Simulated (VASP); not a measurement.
# Te2As (C2/m) in VASP: further runs

Runs on Te2As. Level: PBE. Tasks: single point.

Program: VASP 6.6.1. These are calculated values, not measurements. Logs are shortened: lines on timing, memory, paths and dates and some standing lists are left out, and cuts for length are marked.

### 1 The cell of the first run

It takes space group C2/m (No. 12, monoclinic). Conventional cell: a = 7.140 Å, b = 3.661 Å, c = 7.046 Å, α = 90.00°, β = 90.12°, γ = 90.00°. Te (site symmetry m) has 3 As at 2.84 to 2.93 Å and 2 Te at 3.66 Å within 3.7 Å. As (site symmetry 2/m) has 6 Te at 2.84 to 2.93 Å and 2 As at 3.66 Å within 3.7 Å.

The cell was generated, and may not be a known phase.

### 2 Single point, PBE

Contents of INCAR:

```
SYSTEM = Te2As
PREC = Accurate ; ENCUT = 500
EDIFF = 1E-6 ; ISMEAR = 0
SIGMA = 0.1 ; LREAL = .FALSE.
LASPH = .TRUE. ; NELM = 120
ALGO = Normal ; ISIF = 2
LWAVE = .FALSE. ; LCHARG = .FALSE.
GGA = PE ; NBANDS = 16
GGA_COMPAT = .FALSE.
```

Contents of KPOINTS:

```
regular mesh
0
G
  6 6 4
  0 0 0
```

Contents of POSCAR:

```
Te2As
1.0
    3.5700836666     -1.8303683224      0.0000000000
    3.5700836666      1.8303683224      0.0000000000
   -0.0144581774      0.0000000000      7.0458289587
Te As
2 1
Direct
    0.3259559549      0.3259559549      0.2523592015
    0.6740440451      0.6740440451      0.7476407985
    0.0000000000      0.0000000000      0.0000000000
```

Potentials or basis: VASP PAW PBE potentials, release 64 (Te, As).

Command:

```bash
cat potpaw_PBE.64/Te/POTCAR potpaw_PBE.64/As/POTCAR > POTCAR
mpirun -np 1 vasp_std > vasp.out
```

OUTCAR:

```text
SYSTEM = Te2As
   PREC = Accurate
   ENCUT = 500
   EDIFF = 1E-6
   ISMEAR = 0
   LREAL = .FALSE.
   LASPH = .TRUE.
   NELM = 120
   ISIF = 2
   GGA = PE

 ion  position               nearest neighbor table
   1  0.326  0.326  0.252-   3 2.84   3 2.84   3 2.93
   2  0.674  0.674  0.748-   3 2.84   3 2.84   3 2.93
   3  0.000  0.000  0.000-   2 2.84   2 2.84   1 2.84   1 2.84   1 2.93   2 2.93

  LATTYP: Found a base centered monoclinic cell.
 ALAT       =     7.1401673332
 B/A-ratio  =     0.5126961980
 C/A-ratio  =     0.9867897297
 COS(beta)  =    -0.0020520150

  Lattice vectors:

 A1 = (   3.5700836666,  -1.8303683224,   0.0000000000)
 A2 = (   3.5700836666,   1.8303683224,   0.0000000000)
 A3 = (  -0.0144581774,   0.0000000000,   7.0458289587)

Analysis of symmetry for initial positions (statically):
=====================================================================
 Subroutine PRICEL returns:
 Original cell was already a primitive cell.

 Routine SETGRP: Setting up the symmetry group for a
 base centered monoclinic supercell.

 Subroutine GETGRP returns: Found  4 space group operations
 (whereof  4 operations were pure point group operations)
 out of a pool of  4 trial point group operations.

The static configuration has the point symmetry C_2h.

Analysis of symmetry for dynamics (positions and initial velocities):
=====================================================================
 Subroutine PRICEL returns:
 Original cell was already a primitive cell.

 Routine SETGRP: Setting up the symmetry group for a
 base centered monoclinic supercell.

 Subroutine GETGRP returns: Found  4 space group operations
 (whereof  4 operations were pure point group operations)
 out of a pool of  4 trial point group operations.

The dynamic configuration has the point symmetry C_2h.

 Subroutine INISYM returns: Found  4 space group operations
 (whereof  4 operations are pure point group operations),
 and found     1 'primitive' translations

----------------------------------------------------------------------------------------

                                     Primitive cell

  volume of cell :      92.0829

  direct lattice vectors                    reciprocal lattice vectors
     3.570083667 -1.830368322  0.000000000     0.140052740 -0.273169063  0.000287391
     3.570083667  1.830368322  0.000000000     0.140052740  0.273169063  0.000287391
    -0.014458177  0.000000000  7.045828959     0.000000000  0.000000000  0.141927941

  length of vectors
     4.011950346  4.011950346  7.045843793     0.306979136  0.306979136  0.141927941

[... 86 lines left out ...]
   IBRION =     -1    ionic relax: 0-MD 1-quasi-New 2-CG
   NFREE  =      0    steps in history (QN), initial steepest desc. (CG)
   ISIF   =      2    stress and relaxation
   ISYM   =      2    0-nonsym 1-usesym 2-fastsym
   POTIM  = 0.5000    time-step for ionic-motion
   TEBEG  =    0.0;   TEEND  =   0.0 temperature during run
   PSTRESS=    0.0 pullay stress
   NELECT =      17.0000    total number of electrons
   NUPDOWN=      -1.0000    fix difference up-down
   EMIN   =  10.00;   EMAX   =-10.00  energy-range for DOS
   EFERMI =   0.00;   METHOD = LEGACY
   ISMEAR =     0;   SIGMA  =   0.10  broadening in eV -4-tet -1-fermi 0-gaus
   EFERMI_NEDOS =   21; number of points for ismear=-14 and -15
   IALGO  =     38    algorithm
   IMIX   =      4    mixing-type and parameters
     AMIX     =   0.40;   BMIX     =  1.00
     AMIX_MAG =   1.60;   BMIX_MAG =  1.00
  volume/ion in A,a.u.               =      30.69       207.14
  Fermi-wavevector in a.u.,A,eV,Ry     =   0.932176  1.761558 11.822823  0.868953
  Thomas-Fermi vector in A             =   2.058747
   LORBIT       =      0    0 simple, 1 ext, 2 COOP (PROOUT), +10 PAW based schemes
   GGA     = PE    functional components
   LHFCALC =     F    Hartree Fock is set to
   AEXX    =    0.0000 exact exchange contribution
   IVDW    =     0    specifies the selected vdW correction
   LEPSILON=     F    determine dielectric tensor
   LRPA    =     F    only Hartree local field effects (RPA)
 non-spin polarized calculation
 Gauss-broadening in eV      SIGMA  =   0.10
  energy-cutoff  :      500.00
  volume of cell :       92.08
 maximum number of plane-waves:      2354
 NGX is ok and might be reduce to    30

 number of electron      16.9999999 magnetization

 Free energy of the ion-electron system (eV)
  ---------------------------------------------------
  ext. energy  EPLUGINS =         0.00000000
  ---------------------------------------------------
  free energy    TOTEN  =       -10.74323636 eV

  energy without entropy =      -10.73731631  energy(sigma->0) =      -10.74027633

 E-fermi :   5.1505     XC(G=0):  -9.1487

 val. band max:        5.1139257885   @ k =   0.5000   0.3333   0.0000
 cond. band min:       5.1728113546   @ k =  -0.1667   0.1667   0.5000
 fundamental gap:      0.0588855661
 Fermi energy:         5.1504575601

 k-point     1 :       0.0000    0.0000    0.0000
  band No.  band energies     occupation
      1      -8.6783      2.00000
      2      -6.2660      2.00000
      3      -3.4655      2.00000
      4       3.1244      2.00000
      5       3.6969      2.00000
      6       3.7187      2.00000
[... 433 lines left out ...]
      3      -3.5999      2.00000
      4       1.0178      2.00000
      5       1.2312      2.00000
      6       2.7759      2.00000
[... 8 lines left out ...]
     15      12.2471      0.00000
     16      12.9814      0.00000

 [... further k-points ...]

------------------------ aborting loop because EDIFF is reached ----------------------------------------

  FORCE on cell =-STRESS in cart. coord.  units (eV):
  Direction    XX          YY          ZZ          XY          YZ          ZX
  --------------------------------------------------------------------------------------
  -------------------------------------------------------------------------------------
  Total       -0.0796080     -0.2434907      0.0431799      0.0000000      0.0000000     -0.0695013
  in kB       -1.3851223     -4.2365663      0.7512995      0.0000000      0.0000000     -1.2092731
  external PRESSURE =      -1.6234630 kB  Pullay stress =       0.0000000 kB

 VOLUME and BASIS-vectors are now :
 -----------------------------------------------------------------------------
  energy-cutoff  :      500.00
  volume of cell :       92.08
      direct lattice vectors                 reciprocal lattice vectors
     3.570083667 -1.830368322  0.000000000     0.140052740 -0.273169063  0.000287391
     3.570083667  1.830368322  0.000000000     0.140052740  0.273169063  0.000287391
    -0.014458177  0.000000000  7.045828959     0.000000000  0.000000000  0.141927941

 POSITION                                       TOTAL-FORCE (eV/Angst)
 -----------------------------------------------------------------------------------
      2.32373      0.00000      1.77808         0.014189     -0.000000     -0.053893
      4.80198      0.00000      5.26775        -0.014189     -0.000000      0.053893
      0.00000      0.00000      0.00000         0.000000      0.000000      0.000000
 -----------------------------------------------------------------------------------
    total drift:                                0.000000     -0.000000      0.000000

  FREE ENERGIE OF THE ION-ELECTRON SYSTEM (eV)
  ---------------------------------------------------
  free  energy   TOTEN  =       -10.7432363572 eV

  energy  without entropy=      -10.7373163092  energy(sigma->0) =      -10.74027633
```

Run time: 89 s. Hardware: 1 thread of Intel Xeon (Emerald Rapids), shared host; peak memory 0.24 GiB.

What came out:

```yaml
Free_energy: -10.7432 eV
Pressure: -0.2 GPa
Largest_force: 0.056 eV/Å
Band_gap_on_the_k_mesh: zero (an odd number of electrons rules out a gap without spin polarisation)
```

Forces on the atoms (eV/Å):
```
Te   0.014  0.000 -0.054
Te  -0.014  0.000  0.054
As   0.000  0.000  0.000
```

Stress tensor (GPa, compression positive):
```
-0.14  0.00 -0.12
 0.00 -0.42  0.00
-0.12  0.00  0.08
```

Caveat: spin-orbit coupling is left out, which moves the levels of the heavy elements; this functional lacks dispersion, which binds layers or chains, so the pressure and a relaxed spacing across them are unreliable; an odd number of electrons without spin polarisation forces a metal; a magnetic or distorted state may lie lower.

### 3 Single point, PBE

Contents of INCAR:

```
SYSTEM = Te2As
PREC = Accurate
ENCUT = 500
EDIFF = 1E-6
ISMEAR = 0
SIGMA = 0.2
LREAL = .FALSE.
LASPH = .TRUE.
NELM = 120
ALGO = Normal
ISIF = 2
LWAVE = .FALSE.
LCHARG = .FALSE.
GGA = PE
NBANDS = 16
GGA_COMPAT = .FALSE.
```

Contents of KPOINTS:

```
regular mesh
0
G
  6 6 3
  0 0 0
```

Contents of POSCAR:

```
Te2As
1.0
    3.5649757819     -1.8303683224      0.1909058960
    3.5649757819      1.8303683224      0.1909058960
   -0.3623296704      0.0000000000      7.0365212970
Te As
2 1
Direct
    0.6740440451      0.6740440451      0.2523592015
    0.3259559549      0.3259559549      0.7476407985
    0.0000000000      0.0000000000      0.0000000000
```

Potentials or basis: VASP PAW PBE potentials, release 64 (Te, As).

Command:

```bash
cat potpaw_PBE.64/Te/POTCAR potpaw_PBE.64/As/POTCAR > POTCAR
mpirun -np 1 vasp_std > vasp.out
```

Run time: 52 s. Hardware: 1 thread of Intel Xeon 8481C, shared host; peak memory 0.23 GiB.

The run converged. Its results:

```
Free energy            : -10.7537 eV
Pressure               : -0.1 GPa
Largest force          : 0.031 eV/Å
Band gap on the k mesh : zero (an odd number of electrons rules out a gap without spin polarisation)
```

Forces in eV/Å, atoms in the order of the input:
```
Te  -0.005  0.000 -0.030
Te   0.005  0.000  0.030
As   0.000  0.000  0.000
```

Stress tensor (GPa, compression positive):
```
-0.21  0.00  0.06
 0.00 -0.20  0.00
 0.06  0.00  0.08
```

Levels at points of the mesh, in eV from the Fermi level:
```
           k point  band 6  band 7  band 8  band 9  band 10  band 11
(0.00, 0.00, 0.00)   -1.44   -0.78   -0.23    0.48     1.50     2.52
(0.50, 0.00, 0.00)   -3.20   -2.81   -0.91   -0.52     1.19     2.27
(0.50, 0.50, 0.00)   -2.60   -2.23   -0.05    0.36     2.22     3.04
```

Caveat: spin-orbit coupling is left out, which moves the levels of the heavy elements; this functional lacks dispersion, which binds layers or chains, so the pressure and a relaxed spacing across them are unreliable; an odd number of electrons without spin polarisation forces a metal; a magnetic or distorted state may lie lower.

The gap in the log of VASP goes by the Fermi energy; the results here count the filled bands.